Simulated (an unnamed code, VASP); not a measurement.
One calculation of TlBr, two programs

```xyz
2
Lattice="3.9800 0.0000 0.0000 0.0000 3.9800 0.0000 0.0000 0.0000 3.9800" Properties=species:S:1:pos:R:3 pbc="T T T"
Tl    0.0000    0.0000    0.0000
Br    1.9900    1.9900    1.9900
```

Alike in both runs: task single point; functional PBE; k mesh 7 × 7 × 7; occupations gaussian, width 0.025 eV; no spin polarisation.

|  | VASP | unnamed code |
| --- | --- | --- |
| version | VASP 6.6.1 | unnamed code |
| potentials or method | VASP PAW PBE potentials, release 64 (Tl_d, Br), cutoff 500 eV | all-electron LAPW, scalar-relativistic |

The unnamed code gave:

* gap on the k mesh at the Fermi level (eV): 2.29
* least direct gap on the mesh (eV): 2.29
* pressure (GPa): 1.2

Task: Which values does VASP return?

Result: gap on the k mesh at the Fermi level (eV): 2.30; least direct gap on the mesh (eV): 2.30; pressure (GPa): 1.2.

The unnamed code ran all-electron here, and VASP with PAW potentials.

Neither program's run includes spin-orbit coupling.

How long it took:

|  | VASP | unnamed code |
| --- | --- | --- |
| wall time | not given | 4.2 s |
| run on | 1 core | 1 thread |
| processor | Intel Xeon 8259CL | Intel Xeon Platinum 8488C (Sapphire Rapids) |
| launch command | `mpirun -np 1 vasp_std > vasp.out` | `dft run input.yaml --threads 1 --pin off --max-ram 3072MiB --backend cpu --events-out ev --progress --plain --runs-dir out` |

Each run was timed once on a host shared with other jobs, which can slow it. A run may also have computed things that aren't shown. The unnamed code was a development build. These times show the scale of the cost.
